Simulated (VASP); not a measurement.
Wanted: the native input for a VASP 6.6.1 run.

```yaml
Task: relaxation of cell and atoms
Functional: PBE
Potentials_or_basis: VASP PAW PBE potentials, release 64 (Sb)
Cutoff: 600 eV
k_mesh: 9 × 6 × 6
Occupations: fermi-dirac, width 0.05 eV
Spin: no spin polarisation
Dipole_correction: no
Further_INCAR_settings: ALGO = Normal; EDIFF = 1e-07; IBRION = 2; EDIFFG = -0.01; NSW = 60; ISIF = 3
```

The structure of Sb lies in POSCAR:

```
Sb
1.0
    3.1224020000      0.0000000000      0.0000000000
    0.0000000000      4.3475180000      0.0000000000
   -0.0389150000      0.0000000000      4.4058520000
Sb
2
Direct
    0.0113890000      0.2500000000      0.2411660000
    0.9886110000      0.7500000000      0.7588340000
```

One way to write it, as run:

INCAR

```
PREC = Accurate
ENCUT = 600
EDIFF = 1E-7
ISMEAR = -1
SIGMA = 0.05
LREAL = F
LASPH = T
NELM = 60
ALGO = Normal
ISIF = 3
LWAVE = F
LCHARG = F
GGA = PE
IBRION = 2
NSW = 60
EDIFFG = -0.01
```

KPOINTS

```
Automatic mesh
0
Gamma
  9 6 6
```

Potentials or basis: VASP PAW PBE potentials, release 64 (Sb).

Run with:

```sh
$ cat potpaw_PBE.64/Sb/POTCAR > POTCAR
$ mpirun -np 1 vasp_std > vasp.out
```

It gave:

```
Relaxed volume                        : 30.05 Å³/atom
Relaxed cell                          : a = 3.135 Å, b = 4.350 Å, c = 4.408 Å, α = 90.00°, β = 89.98°, γ = 90.00°
Space group after relaxing (to 0.1 Å) : Pm-3m (No. 221)
Energy gained by relaxing             : 1.6 meV/atom
Ionic steps                           : 23
Pressure after relaxing               : 0.0 GPa
Largest force after relaxing          : 0.009 eV/Å
Band gap on the k mesh                : zero (bands 5 and 6 overlap by 8.22 eV)
```

Caveat: spin-orbit coupling is left out, which moves the levels of the heavy elements.

Wall time 3.9 min on 1 thread of Intel(R) Xeon(R) 6975P-C (Granite Rapids), with other jobs on the host, peak memory 0.25 GiB.
